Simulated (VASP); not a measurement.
# Ir3C in VASP: a series of runs

The runs below take Ir3C through single point, with LDA.

Everything below comes from runs of VASP 6.6.1. Logs are shortened: lines on timing, memory, paths and dates and some standing lists are left out, and cuts for length are marked.

## (1) The cell of the first run

The cell holds a slab with vacuum, 4 atoms: a = 2.695 Å, b = 2.695 Å, c = 21.277 Å, α = 90.00°, β = 90.00°, γ = 120.00°.

## (2) Single point, LDA, collinear spin

Input file INCAR:

```
PREC     = Accurate       # precision mode
ENCUT    = 520            # plane-wave cutoff, eV
EDIFF    = 1E-6           # SCF threshold, eV
ISMEAR   = 0              # smearing method
SIGMA    = 0.1            # smearing width, eV
LREAL    = False          # projectors in reciprocal space
LASPH    = True           # aspherical terms in the spheres
NELM     = 150            # most SCF steps
ALGO     = Normal         # electronic algorithm
ISIF     = 2              # what is computed and relaxed
LWAVE    = False          # write WAVECAR
LCHARG   = False          # write CHGCAR
ISPIN    = 2              # spin polarisation
MAGMOM   = 0 0 0 2        # initial moments
LORBIT   = 11             # projections on sites
LMAXMIX  = 4              # l up to which the mixer works
LDIPOL   = True         
IDIPOL   = 3            
DIPOL    = 0.5 0.5 0.352
GGA      = CA             # functional
NBANDS   = 28             # bands
```

Input file KPOINTS:

```
regular mesh
0
Gamma
  12 12 1
```

Input file POSCAR:

```
Ir3C
1.0
    2.6946510889      0.0000000000      0.0000000000
   -1.3473255444      2.3336362973      0.0000000000
    0.0000000000      0.0000000000     21.2769546740
Ir C
3 1
Direct
    0.6666666667      0.3333333333      0.1879968286
    0.3333333333      0.6666666667      0.2885049938
    0.0000000000      0.0000000000      0.3890103072
    0.2222222222     -0.2222222222      0.5408177463
```

Potentials or basis: VASP PAW LDA potentials, release 64 (Ir, C).

On the command line:

```
$ cat potpaw_LDA.64/Ir/POTCAR potpaw_LDA.64/C/POTCAR > POTCAR
$ mpirun -np 1 vasp_std > vasp.out
```

OUTCAR:

```text
PREC = Accurate
   ENCUT = 520
   EDIFF = 1E-6
   ISMEAR = 0
   LREAL = False
   LASPH = True
   NELM = 150
   ISIF = 2
   ISPIN = 2
   LORBIT = 11
   GGA = CA

 ion  position               nearest neighbor table
   1  0.667  0.333  0.188-   2 2.64   2 2.64   2 2.64
   2  0.333  0.667  0.289-   3 2.64   3 2.64   3 2.64   1 2.64   1 2.64   1 2.64
   3  0.000  0.000  0.389-   2 2.64   2 2.64   2 2.64
   4  0.222  0.778  0.541-

  LATTYP: Found a hexagonal cell.
 ALAT       =     2.6946510889
 C/A-ratio  =     7.8959961687

  Lattice vectors:

 A1 = (   2.6946510889,   0.0000000000,   0.0000000000)
 A2 = (  -1.3473255444,   2.3336362973,   0.0000000000)
 A3 = (   0.0000000000,   0.0000000000,  21.2769546740)

Analysis of symmetry for initial positions (statically):
=====================================================================
 Subroutine PRICEL returns:
 Original cell was already a primitive cell.

 Routine SETGRP: Setting up the symmetry group for a
 hexagonal supercell.

 Subroutine GETGRP returns: Found  2 space group operations
 (whereof  2 operations were pure point group operations)
 out of a pool of 24 trial point group operations.

The static configuration has the point symmetry C_1h.

Analysis of symmetry for dynamics (positions and initial velocities):
=====================================================================
 Subroutine PRICEL returns:
 Original cell was already a primitive cell.

 Routine SETGRP: Setting up the symmetry group for a
 hexagonal supercell.

 Subroutine GETGRP returns: Found  2 space group operations
 (whereof  2 operations were pure point group operations)
 out of a pool of 24 trial point group operations.

The dynamic configuration has the point symmetry C_1h.

Analysis of structural, dynamic, and magnetic symmetry:
=====================================================================
 Subroutine PRICEL returns:
 Original cell was already a primitive cell.

 Routine SETGRP: Setting up the symmetry group for a
 hexagonal supercell.

 Subroutine GETGRP returns: Found  2 space group operations
 (whereof  2 operations were pure point group operations)
 out of a pool of 24 trial point group operations.

The overall configuration has the point symmetry C_1h.

 Subroutine INISYM returns: Found  2 space group operations
 (whereof  2 operations are pure point group operations),
 and found     1 'primitive' translations

----------------------------------------------------------------------------------------

                                     Primitive cell

  volume of cell :     133.7966

  direct lattice vectors                    reciprocal lattice vectors
     2.694651089  0.000000000  0.000000000     0.371105559  0.214257895  0.000000000
    -1.347325544  2.333636297  0.000000000     0.000000000  0.428515789  0.000000000
     0.000000000  0.000000000 21.276954674     0.000000000  0.000000000  0.046999207

  length of vectors
     2.694651089  2.694651089 21.276954674     0.428515789  0.428515789  0.046999207

  position of ions in fractional coordinates (direct lattice)
     0.666666667  0.333333333  0.187996829
     0.333333333  0.666666667  0.288504994
     0.000000000  0.000000000  0.389010307
     0.222222222  0.777777778  0.540817746

  ion indices of the primitive-cell ions
   primitive index   ion index
                 1           1
                 2           2
                 3           3
                 4           4

----------------------------------------------------------------------------------------

 KPOINTS: regular mesh

Automatic generation of k-mesh.
 Grid dimensions read from file:
 generate k-points for:   12   12    1

 Generating k-lattice:

  Cartesian coordinates                     Fractional coordinates (reciprocal lattice)
     0.030925463  0.017854825  0.000000000     0.083333333 -0.000000000  0.000000000
     0.000000000  0.035709649  0.000000000     0.000000000  0.083333333  0.000000000
     0.000000000  0.000000000  0.046999207     0.000000000  0.000000000  1.000000000

  Length of vectors
     0.035709649  0.035709649  0.046999207

  Shift w.r.t. Gamma in fractional coordinates (k-lattice)
     0.000000000  0.000000000  0.000000000

 Subroutine IBZKPT returns following result:
 ===========================================

 Found     43 irreducible k-points:

 Following reciprocal coordinates:
            Coordinates               Weight
  0.000000  0.000000  0.000000      1.000000
  0.083333 -0.000000  0.000000      4.000000
 -0.083333  0.083333  0.000000      2.000000
  0.166667 -0.000000  0.000000      4.000000
 -0.166667  0.166667  0.000000      2.000000
  0.250000 -0.000000  0.000000      4.000000
[... 16 lines left out ...]
 -0.083333  0.416667  0.000000      4.000000
 -0.416667  0.333333  0.000000      4.000000
 [... further k-points ...]
   k-points           NKPTS =     43   k-points in BZ     NKDIM =     43   number of bands    NBANDS=     28
   number of dos      NEDOS =    301   number of ions     NIONS =      4
   total plane-waves  NPLWV =  64000
   dimension x,y,z NGX =    20 NGY =   20 NGZ =  160
   dimension x,y,z NGXF=    40 NGYF=   40 NGZF=  320
   ions per type =               3   1
   NGX,Y,Z   is equivalent  to a cutoff of  12.34, 12.34, 12.50 a.u.
   NGXF,Y,Z  is equivalent  to a cutoff of  24.68, 24.68, 25.00 a.u.
 SYSTEM =  unknown system
   PREC   = accura    normal or accurate (medium, high low for compatibility)
   ISTART =      0    job   : 0-new  1-cont  2-samecut
   ICHARG =      2    charge: 1-file 2-atom 10-const
   ISPIN  =      2    spin polarized calculation?
   LNONCOLLINEAR =      F non collinear calculations
   LSORBIT =      F    spin-orbit coupling
   LASPH  =      T    aspherical Exc in radial PAW
   ENCUT  =  520.0 eV  38.22 Ry    6.18 a.u.   5.01  5.01 39.56*2*pi/ulx,y,z
   NELM   =    150;   NELMIN=  2; NELMDL= -5     # of ELM steps
   EDIFF  = 0.1E-05   stopping-criterion for ELM
   LREAL  =      F    real-space projection
   EDIFFG = 0.1E-04   stopping-criterion for IOM
   NSW    =      0    number of steps for IOM
   IBRION =     -1    ionic relax: 0-MD 1-quasi-New 2-CG
   NFREE  =      0    steps in history (QN), initial steepest desc. (CG)
   ISIF   =      2    stress and relaxation
   ISYM   =      2    0-nonsym 1-usesym 2-fastsym
   POTIM  = 0.5000    time-step for ionic-motion
   TEBEG  =    0.0;   TEEND  =   0.0 temperature during run
   PSTRESS=    0.0 pullay stress
   NELECT =      31.0000    total number of electrons
   NUPDOWN=      -1.0000    fix difference up-down
   EMIN   =  10.00;   EMAX   =-10.00  energy-range for DOS
   EFERMI =   0.00;   METHOD = LEGACY
   ISMEAR =     0;   SIGMA  =   0.10  broadening in eV -4-tet -1-fermi 0-gaus
   EFERMI_NEDOS =   21; number of points for ismear=-14 and -15
   IALGO  =     38    algorithm
   IMIX   =      4    mixing-type and parameters
     AMIX     =   0.40;   BMIX     =  1.00
     AMIX_MAG =   1.60;   BMIX_MAG =  1.00
  volume/ion in A,a.u.               =      33.45       225.73
  Fermi-wavevector in a.u.,A,eV,Ry     =   1.005496  1.900112 13.755791  1.011022
  Thomas-Fermi vector in A             =   2.138179
   LORBIT       =     11    0 simple, 1 ext, 2 COOP (PROOUT), +10 PAW based schemes
   GGA     = CA    functional components
   LHFCALC =     F    Hartree Fock is set to
   AEXX    =    0.0000 exact exchange contribution
   IVDW    =     0    specifies the selected vdW correction
   LEPSILON=     F    determine dielectric tensor
   LRPA    =     F    only Hartree local field effects (RPA)
 spin polarized calculation
 Gauss-broadening in eV      SIGMA  =   0.10
  energy-cutoff  :      520.00
  volume of cell :      133.80
 maximum number of plane-waves:      3675
   NGX =  9   NGY =  9   NGZ = 79

 dipolmoment           0.000000      0.000000     -0.023710 electrons x Angstroem

 number of electron      30.9999999 magnetization       0.1250834

 dipolmoment           0.000000      0.000000      0.016361 electrons x Angstroem

 Free energy of the ion-electron system (eV)
  ---------------------------------------------------
  ext. energy  EPLUGINS =         0.00000000
  ---------------------------------------------------
  free energy    TOTEN  =       -32.38874636 eV

  energy without entropy =      -32.36969263  energy(sigma->0) =      -32.37921950

 E-fermi :  -0.0792     XC(G=0):  -6.5346

 val. band max:       -0.0953749297   @ k =  -0.0833   0.3333   0.0000
 cond. band min:      -0.0547195663   @ k =   0.4167  -0.0000   0.0000
 fundamental gap:      0.0406553634
 Fermi energy:        -0.0792139928

 spin component 1

 k-point     1 :       0.0000    0.0000    0.0000
  band No.  band energies     occupation
      1     -10.6838      1.00000
      2     -10.4746      1.00000
      3      -8.3921      1.00000
      4      -8.1920      1.00000
      5      -4.1988      1.00000
      6      -4.1987      1.00000
[... 709 lines left out ...]
     26       9.4390      0.00000
     27      10.4879      0.00000

 [... further k-points ...]

 spin component 2

 k-point     1 :       0.0000    0.0000    0.0000
  band No.  band energies     occupation
      1     -10.6517      1.00000
      2     -10.3421      1.00000
      3      -8.3929      1.00000
      4      -8.1935      1.00000
      5      -4.2008      1.00000
      6      -4.2007      1.00000
[... 709 lines left out ...]
     26       9.4548      0.00000
     27      10.4887      0.00000

 [... further k-points ...]

 [bands above 27 left out]

------------------------ aborting loop because EDIFF is reached ----------------------------------------

 vacuum level on the upper side and lower side of the slab       (xc-potential included)         0.007        -0.432

  FORCE on cell =-STRESS in cart. coord.  units (eV):
  Direction    XX          YY          ZZ          XY          YZ          ZX
  --------------------------------------------------------------------------------------
  -------------------------------------------------------------------------------------
  Total       -6.4377598     -6.3401323     -2.1301149      0.0845479      0.0458504     -0.0794152
  in kB      -77.0903769    -75.9213149    -25.5075320      1.0124374      0.5490457     -0.9509753
  external PRESSURE =     -59.5064079 kB  Pullay stress =       0.0000000 kB

 VOLUME and BASIS-vectors are now :
 -----------------------------------------------------------------------------
  energy-cutoff  :      520.00
  volume of cell :      133.80
      direct lattice vectors                 reciprocal lattice vectors
     2.694651089  0.000000000  0.000000000     0.371105559  0.214257895  0.000000000
    -1.347325544  2.333636297  0.000000000     0.000000000  0.428515789  0.000000000
     0.000000000  0.000000000 21.276954674     0.000000000  0.000000000  0.046999207

 POSITION                                       TOTAL-FORCE (eV/Angst)
 -----------------------------------------------------------------------------------
      1.34733      0.77788      4.00000        -0.004136      0.002388     -0.178974
     -0.00000      1.55576      6.13851        -0.018417      0.010633      0.197165
      0.00000      0.00000      8.27695         0.064758     -0.037388      0.736534
     -0.44911      1.81505     11.50695        -0.042206      0.024368     -0.754724
 -----------------------------------------------------------------------------------
    total drift:                               -0.000089      0.000052      0.000092

  FREE ENERGIE OF THE ION-ELECTRON SYSTEM (eV)
  ---------------------------------------------------
  free  energy   TOTEN  =       -32.3887463600 eV

  energy  without entropy=      -32.3696926307  energy(sigma->0) =      -32.37921950

 vacuum level on the upper side and lower side of the slab         5.885         5.444

 total charge

# of ion       s       p       d       tot
------------------------------------------
    1        0.688   0.620   6.971   8.279
    2        0.694   0.793   7.035   8.522
    3        0.675   0.617   6.970   8.263
    4        1.057   0.849   0.000   1.906
--------------------------------------------------
tot          3.115   2.878  20.977  26.970

 magnetization (x)

# of ion       s       p       d       tot
------------------------------------------
    1       -0.000  -0.000  -0.001  -0.002
    2       -0.000   0.000  -0.004  -0.004
    3       -0.000  -0.001  -0.008  -0.010
    4        0.006   0.069   0.000   0.075
--------------------------------------------------
tot          0.005   0.068  -0.014   0.059
```

It took 4.2 min on 1 thread of Intel Xeon 6975P-C (Granite Rapids), shared host; peak memory 0.37 GiB.

Results:

* Free energy: -32.3887 eV
* Largest force: 0.756 eV/Å
* Net moment: 0.13 μB per cell
* Site moments: Ir -0.00, -0.01 (each value once); C +0.07 μB
* Valence electrons inside the program's atomic spheres: Ir 8.28, 8.52, 8.26; C 1.91

Forces on the atoms (eV/Å):
```
Ir  -0.004  0.002 -0.179
Ir  -0.018  0.011  0.197
Ir   0.065 -0.037  0.737
C   -0.042  0.024 -0.755
```

Levels at points of the mesh, in eV from the Fermi level:
Spin up:
```
           k point  band 13  band 14  band 15  band 16  band 17  band 18  band 19  band 20
(0.00, 0.00, 0.00)    -2.24    -1.19    -1.19    -0.56    -0.37    -0.37     0.78     0.78
(0.50, 0.00, 0.00)     0.20     0.56     0.71     0.92     1.33     1.59     1.69     2.34
(0.50, 0.50, 0.00)     0.35     0.57     0.63     0.92     1.29     1.59     1.69     2.34
```
Spin down:
```csv
k point,band 11,band 12,band 13,band 14,band 15,band 16,band 17,band 18,band 19,band 20
"(0.00, 0.00, 0.00)",-3.04,-3.04,-2.17,-1.20,-1.20,-0.54,-0.38,-0.37,0.77,0.78
"(0.50, 0.00, 0.00)",-1.31,-1.22,0.24,0.56,0.76,0.91,1.40,1.58,1.68,2.54
"(0.50, 0.50, 0.00)",-1.31,-1.25,0.37,0.56,0.71,0.91,1.36,1.58,1.68,2.55
```

Caveat: spin-orbit coupling is left out, which moves the levels of the heavy elements.

## (3) Single point, LDA, collinear spin

Input file INCAR:

```
SYSTEM = Ir3C
PREC     = Accurate       ! precision mode
ENCUT    = 520            ! plane-wave cutoff, eV
EDIFF    = 1E-6           ! SCF threshold, eV
ISMEAR   = 0              ! smearing method
SIGMA    = 0.1            ! smearing width, eV
LREAL    = .False.        ! projectors in reciprocal space
LASPH    = .True.         ! aspherical terms in the spheres
NELM     = 150            ! most SCF steps
ALGO     = Normal         ! electronic algorithm
ISIF     = 2              ! what is computed and relaxed
LWAVE    = .False.        ! write WAVECAR
LCHARG   = .True.         ! write CHGCAR
ISPIN    = 2              ! spin polarisation
MAGMOM   = 0 0 0 2        ! initial moments
LORBIT   = 11             ! projections on sites
LMAXMIX  = 4              ! l up to which the mixer works
LDIPOL   = .True.       
IDIPOL   = 3            
DIPOL    = 0.5 0.5 0.331
LELF     = .True.         ! ELF
LVHAR    = .True.       
LVACPOTAV= .True.       
NBANDS   = 28             ! bands
```

Input file KPOINTS:

```
Automatic mesh
0
Gamma
  12 12 1
  0 0 0
```

POSCAR, as its differences from that of step 2:

```diff
@@ -11,2 +11,2 @@
     0.0000000000      0.0000000000      0.3890103072
-    0.2222222222     -0.2222222222      0.5408177463
+    0.4444444444     -0.4444444444      0.4590391258
```

Potentials or basis: VASP PAW LDA potentials, release 64 (Ir, C).

On the command line:

```
$ cat potpaw_LDA.64/Ir/POTCAR potpaw_LDA.64/C/POTCAR > POTCAR
$ mpirun -np 1 vasp_std > vasp.out
```

It took 4.1 min on 1 thread of Intel Xeon 6975P-C (Granite Rapids), shared host; peak memory 0.37 GiB.

It converged, with:

```
Free energy                                           : -35.7725 eV
Largest force                                         : 2.928 eV/Å
Net moment                                            : 0.00 μB per cell
Valence electrons inside the program's atomic spheres : Ir 8.27, 8.60, 8.82; C 2.15
```

Forces in eV/Å, atoms in the order of the input:
```
Ir   0.011 -0.006 -0.439
Ir  -0.256  0.148 -1.460
Ir   1.067 -0.616  2.657
C   -0.821  0.474 -0.757
```

Levels at points of the mesh, in eV from the Fermi level:
Spin up:
```tsv
k point	band 13	band 14	band 15	band 16	band 17	band 18
(0.00, 0.00, 0.00)	-2.78	-1.71	-1.00	-0.88	-0.86	-0.05
(0.50, 0.00, 0.00)	0.03	0.30	0.49	1.03	1.22	1.60
(0.50, 0.50, 0.00)	-0.10	0.40	0.56	1.05	1.51	1.59
```
Spin down:
```
           k point  band 12  band 13  band 14  band 15  band 16  band 17  band 18  band 19
(0.00, 0.00, 0.00)    -3.32    -2.78    -1.71    -1.00    -0.88    -0.86    -0.05     0.45
(0.50, 0.00, 0.00)    -1.13     0.03     0.30     0.49     1.03     1.22     1.60     2.46
(0.50, 0.50, 0.00)    -0.31    -0.10     0.40     0.56     1.05     1.51     1.59     2.80
```

Caveat: spin-orbit coupling is left out, which moves the levels of the heavy elements.

(Part 1 of 2 ends here.)
